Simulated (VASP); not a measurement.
# Pd in VASP: relaxation of the atoms with LDA

Aim: the relaxation of the atoms of Pd with LDA.

Everything below comes from runs of VASP 6.6.1. Logs are shortened: lines on timing, memory, paths and dates and some standing lists are left out, and cuts for length are marked.

### 1 The cell of the first run

The cell holds a slab with vacuum, 5 atoms: a = 2.715 Å, b = 2.715 Å, c = 24.869 Å, α = 90.00°, β = 90.00°, γ = 120.00°.

### 2 Relaxation of the atoms, LDA

Input file INCAR:

```
  PREC = Accurate
  ENCUT = 520
  EDIFF = 1E-6
  ISMEAR = -1
  SIGMA = 0.05
  LREAL = F
  LASPH = T
  NELM = 100
  ALGO = Normal
  ISIF = 2
  LWAVE = F
  LCHARG = F
  LDIPOL = T
  IDIPOL = 3
  DIPOL = 0.5 0.5 0.500
  GGA = CA
  IBRION = 2
  NSW = 32
  EDIFFG = -0.01
```

Input file KPOINTS:

```
regular mesh
0
Gamma
  15 15 1
```

Input file POSCAR:

```
Pd
1.0
    2.7154616620      0.0000000000      0.0000000000
   -1.3577308310      2.3516587823      0.0000000000
    0.0000000000      0.0000000000     24.8687000000
Pd
5
Direct
    0.8333333333      0.1666666667      0.3221083647
    0.1666666667      0.8333333333      0.4113102892
    0.5000000000      0.5000000000      0.4999999996
    0.8333333333      0.1666666667      0.5886897115
    0.1666666667      0.8333333333      0.6778916350
```

Potentials or basis: VASP PAW LDA potentials, release 64 (Pd).

Started as:

```sh
$ cat potpaw_LDA.64/Pd/POTCAR > POTCAR
$ mpirun -np 1 vasp_std > vasp.out
```

OUTCAR:

```text
PREC = Accurate
   ENCUT = 520
   EDIFF = 1E-6
   ISMEAR = -1
   LREAL = F
   LASPH = T
   NELM = 100
   ISIF = 2
   GGA = CA
   IBRION = 2
   NSW = 32
   EDIFFG = -0.01

 ion  position               nearest neighbor table
   1  0.833  0.167  0.322-   2 2.72   2 2.72   2 2.72
   2  0.167  0.833  0.411-   3 2.71   3 2.71   3 2.71   1 2.72   1 2.72   1 2.72
   3  0.500  0.500  0.500-   2 2.71   2 2.71   2 2.71   4 2.71   4 2.71   4 2.71
   4  0.833  0.167  0.589-   3 2.71   3 2.71   3 2.71   5 2.72   5 2.72   5 2.72
   5  0.167  0.833  0.678-   4 2.72   4 2.72   4 2.72

  LATTYP: Found a hexagonal cell.
 ALAT       =     2.7154616620
 C/A-ratio  =     9.1581849039

  Lattice vectors:

 A1 = (   2.7154616620,   0.0000000000,   0.0000000000)
 A2 = (  -1.3577308310,   2.3516587823,   0.0000000000)
 A3 = (   0.0000000000,   0.0000000000,  24.8687000000)

Analysis of symmetry for initial positions (statically):
=====================================================================
 Subroutine PRICEL returns:
 Original cell was already a primitive cell.

 Routine SETGRP: Setting up the symmetry group for a
 hexagonal supercell.

 Subroutine GETGRP returns: Found 12 space group operations
 (whereof  4 operations were pure point group operations)
 out of a pool of 24 trial point group operations.

The static configuration has the point symmetry C_2h.
 The point group associated with its full space group is D_3d.

Analysis of symmetry for dynamics (positions and initial velocities):
=====================================================================
 Subroutine PRICEL returns:
 Original cell was already a primitive cell.

 Routine SETGRP: Setting up the symmetry group for a
 hexagonal supercell.

 Subroutine GETGRP returns: Found 12 space group operations
 (whereof  4 operations were pure point group operations)
 out of a pool of 24 trial point group operations.

The dynamic configuration has the point symmetry C_2h.
 The point group associated with its full space group is D_3d.

 Subroutine INISYM returns: Found 12 space group operations
 (whereof  4 operations are pure point group operations),
 and found     1 'primitive' translations

----------------------------------------------------------------------------------------

                                     Primitive cell

  volume of cell :     158.8075

  direct lattice vectors                    reciprocal lattice vectors
     2.715461662  0.000000000  0.000000000     0.368261506  0.212615879  0.000000000
    -1.357730831  2.351658782  0.000000000     0.000000000  0.425231759  0.000000000
     0.000000000  0.000000000 24.868700000     0.000000000  0.000000000  0.040211189

  length of vectors
     2.715461662  2.715461662 24.868700000     0.425231759  0.425231759  0.040211189

  position of ions in fractional coordinates (direct lattice)
     0.833333333  0.166666667  0.322108365
     0.166666667  0.833333333  0.411310289
     0.500000000  0.500000000  0.500000000
     0.833333333  0.166666667  0.588689712
     0.166666667  0.833333333  0.677891635

  ion indices of the primitive-cell ions
   primitive index   ion index
                 1           1
                 2           2
                 3           3
                 4           4
                 5           5

----------------------------------------------------------------------------------------

 KPOINTS: regular mesh

Automatic generation of k-mesh.
 Grid dimensions read from file:
 generate k-points for:   15   15    1

 Generating k-lattice:

  Cartesian coordinates                     Fractional coordinates (reciprocal lattice)
     0.024550767  0.014174392  0.000000000     0.066666667  0.000000000  0.000000000
     0.000000000  0.028348784  0.000000000     0.000000000  0.066666667  0.000000000
     0.000000000  0.000000000  0.040211189     0.000000000  0.000000000  1.000000000

  Length of vectors
     0.028348784  0.028348784  0.040211189

  Shift w.r.t. Gamma in fractional coordinates (k-lattice)
     0.000000000  0.000000000  0.000000000

 Subroutine IBZKPT returns following result:
 ===========================================

 Found     27 irreducible k-points:

 Following reciprocal coordinates:
            Coordinates               Weight
  0.000000  0.000000  0.000000      1.000000
  0.066667  0.000000  0.000000      6.000000
  0.133333  0.000000  0.000000      6.000000
  0.200000  0.000000  0.000000      6.000000
  0.266667  0.000000  0.000000      6.000000
  0.333333  0.000000  0.000000      6.000000
[... 16 lines left out ...]
  0.333333  0.200000  0.000000     12.000000
  0.400000  0.200000  0.000000      6.000000
 [... further k-points ...]
   k-points           NKPTS =     27   k-points in BZ     NKDIM =     27   number of bands    NBANDS=     30
   number of dos      NEDOS =    301   number of ions     NIONS =      5
   total plane-waves  NPLWV =  76800
   dimension x,y,z NGX =    20 NGY =   20 NGZ =  192
   dimension x,y,z NGXF=    40 NGYF=   40 NGZF=  384
   ions per type =               5
   NGX,Y,Z   is equivalent  to a cutoff of  12.24, 12.24, 12.84 a.u.
   NGXF,Y,Z  is equivalent  to a cutoff of  24.49, 24.49, 25.67 a.u.
 SYSTEM =  unknown system
   PREC   = accura    normal or accurate (medium, high low for compatibility)
   ISTART =      0    job   : 0-new  1-cont  2-samecut
   ICHARG =      2    charge: 1-file 2-atom 10-const
   ISPIN  =      1    spin polarized calculation?
   LNONCOLLINEAR =      F non collinear calculations
   LSORBIT =      F    spin-orbit coupling
   LASPH  =      T    aspherical Exc in radial PAW
   ENCUT  =  520.0 eV  38.22 Ry    6.18 a.u.   5.05  5.05 46.24*2*pi/ulx,y,z
   NELM   =    100;   NELMIN=  2; NELMDL= -5     # of ELM steps
   EDIFF  = 0.1E-05   stopping-criterion for ELM
   LREAL  =      F    real-space projection
   EDIFFG = -.1E-01   stopping-criterion for IOM
   NSW    =     32    number of steps for IOM
   IBRION =      2    ionic relax: 0-MD 1-quasi-New 2-CG
   NFREE  =      1    steps in history (QN), initial steepest desc. (CG)
   ISIF   =      2    stress and relaxation
   ISYM   =      2    0-nonsym 1-usesym 2-fastsym
   POTIM  = 0.5000    time-step for ionic-motion
   TEBEG  =    0.0;   TEEND  =   0.0 temperature during run
   PSTRESS=    0.0 pullay stress
   NELECT =      50.0000    total number of electrons
   NUPDOWN=      -1.0000    fix difference up-down
   EMIN   =  10.00;   EMAX   =-10.00  energy-range for DOS
   EFERMI =   0.00;   METHOD = LEGACY
   ISMEAR =    -1;   SIGMA  =   0.05  broadening in eV -4-tet -1-fermi 0-gaus
   EFERMI_NEDOS =   21; number of points for ismear=-14 and -15
   IALGO  =     38    algorithm
   IMIX   =      4    mixing-type and parameters
     AMIX     =   0.40;   BMIX     =  1.00
     AMIX_MAG =   1.60;   BMIX_MAG =  1.00
  volume/ion in A,a.u.               =      31.76       214.34
  Fermi-wavevector in a.u.,A,eV,Ry     =   1.113716  2.104618 16.876169  1.240363
  Thomas-Fermi vector in A             =   2.250304
   LORBIT       =      0    0 simple, 1 ext, 2 COOP (PROOUT), +10 PAW based schemes
   GGA     = CA    functional components
   LHFCALC =     F    Hartree Fock is set to
   AEXX    =    0.0000 exact exchange contribution
   IVDW    =     0    specifies the selected vdW correction
   LEPSILON=     F    determine dielectric tensor
   LRPA    =     F    only Hartree local field effects (RPA)
 conjugate gradient relaxation of ions
 non-spin polarized calculation
  energy-cutoff  :      520.00
  volume of cell :      158.81
 maximum number of plane-waves:      4323
   NGX = 11   NGY = 11   NGZ = 93

 dipolmoment           0.000000      0.000000      0.000000 electrons x Angstroem

 number of electron      50.0000003 magnetization

 dipolmoment           0.000000      0.000000     -0.000000 electrons x Angstroem

 Free energy of the ion-electron system (eV)
  ---------------------------------------------------
  ext. energy  EPLUGINS =         0.00000000
  ---------------------------------------------------
  free energy    TOTEN  =       -31.03742971 eV

  energy without entropy =      -30.93845469  energy(sigma->0) =      -30.98794220

 E-fermi :   1.4756     XC(G=0):  -6.8717

 val. band max:        1.4746856120   @ k =   0.3333   0.1333   0.0000
 cond. band min:       1.4773122397   @ k =   0.2000   0.0000   0.0000
 fundamental gap:      0.0026266277
 Fermi energy:         1.4756046687

 k-point     1 :       0.0000    0.0000    0.0000
  band No.  band energies     occupation
      1      -5.7713      2.00000
      2      -4.8923      2.00000
      3      -4.2217      2.00000
      4      -3.9008      2.00000
      5      -3.8264      2.00000
      6      -1.6550      2.00000
[... 22 lines left out ...]
     29       1.4258      1.46020
     30       2.0129      0.00004

 k-point     2 :       0.0667    0.0000    0.0000
  band No.  band energies     occupation
      1      -5.6251      2.00000
      2      -4.7512      2.00000
      3      -4.0969      2.00000
      4      -3.7691      2.00000
      5      -3.7014      2.00000
      6      -1.7742      2.00000
[... 22 lines left out ...]
     29       1.4332      1.39999
     30       2.5311      0.00000

 k-point     3 :       0.1333    0.0000    0.0000
  band No.  band energies     occupation
      1      -5.2103      2.00000
      2      -4.3647      2.00000
      3      -3.7680      2.00000
      4      -3.4200      2.00000
      5      -3.3669      2.00000
      6      -2.1004      2.00000
[... 682 lines left out ...]
     29       7.1024      0.00000
     30       8.2914      0.00000

 k-point    24 :       0.4000    0.2000    0.0000
  band No.  band energies     occupation
      1      -3.6200      2.00000
      2      -3.3516      2.00000
      3      -3.2234      2.00000
      4      -3.0242      2.00000
      5      -2.8114      2.00000
      6      -2.6975      2.00000
[... 22 lines left out ...]
     29       7.0820      0.00000
     30       7.4763      0.00000

 [... further k-points ...]

------------------------ aborting loop because EDIFF is reached ----------------------------------------

 vacuum level on the upper side and lower side of the slab       (xc-potential included)        -0.140        -0.140

  FORCE on cell =-STRESS in cart. coord.  units (eV):
  Direction    XX          YY          ZZ          XY          YZ          ZX
  --------------------------------------------------------------------------------------
  -------------------------------------------------------------------------------------
  Total       -2.4905107     -2.4905107      0.0517363      0.0000000      0.0000000      0.0000000
  in kB      -25.1262642    -25.1262642      0.5219568      0.0000000      0.0000000      0.0000000
  external PRESSURE =     -16.5768572 kB  Pullay stress =       0.0000000 kB

 VOLUME and BASIS-vectors are now :
 -----------------------------------------------------------------------------
  energy-cutoff  :      520.00
  volume of cell :      158.81
      direct lattice vectors                 reciprocal lattice vectors
     2.715461662  0.000000000  0.000000000     0.368261506  0.212615879  0.000000000
    -1.357730831  2.351658782  0.000000000     0.000000000  0.425231759  0.000000000
     0.000000000  0.000000000 24.868700000     0.000000000  0.000000000  0.040211189

 POSITION                                       TOTAL-FORCE (eV/Angst)
 -----------------------------------------------------------------------------------
      2.03660      0.39194      8.01042        -0.000000     -0.000000     -0.006997
     -0.67887      1.95972     10.22875        -0.000000      0.000000     -0.005061
      0.67887      1.17583     12.43435         0.000000     -0.000000      0.000000
      2.03660      0.39194     14.63995         0.000000      0.000000      0.005061
     -0.67887      1.95972     16.85828         0.000000     -0.000000      0.006997
 -----------------------------------------------------------------------------------
    total drift:                               -0.000000      0.000000     -0.000000

  FREE ENERGIE OF THE ION-ELECTRON SYSTEM (eV)
  ---------------------------------------------------
  free  energy   TOTEN  =       -31.0374297119 eV

  energy  without entropy=      -30.9384546914  energy(sigma->0) =      -30.98794220

 reached required accuracy - stopping structural energy minimisation

 vacuum level on the upper side and lower side of the slab         7.016         7.016
```

It took 4.9 min on 1 thread of Intel Xeon (Emerald Rapids), shared host; peak memory 0.27 GiB.

What came out:

| Property | Result |
| --- | --- |
| Free energy | -31.0374 eV |
| Largest force after relaxing | 0.007 eV/Å |
| Band gap on the k mesh | zero (bands 25 and 26 overlap by 1.02 eV) |

Forces in eV/Å, atoms in the order of the input:
```
Pd   0.000  0.000 -0.007
Pd   0.000  0.000 -0.005
Pd   0.000  0.000  0.000
Pd   0.000  0.000  0.005
Pd   0.000  0.000  0.007
```

Final structure:
```
Pd
1.0
     2.71546    0.00000    0.00000
    -1.35773    2.35166    0.00000
     0.00000    0.00000   24.86870
Pd
5
Direct
  0.83333 0.16667 0.32211
  0.16667 0.83333 0.41131
  0.50000 0.50000 0.50000
  0.83333 0.16667 0.58869
  0.16667 0.83333 0.67789
```

Caveat: the relaxation stopped at its first step, so nothing moved.
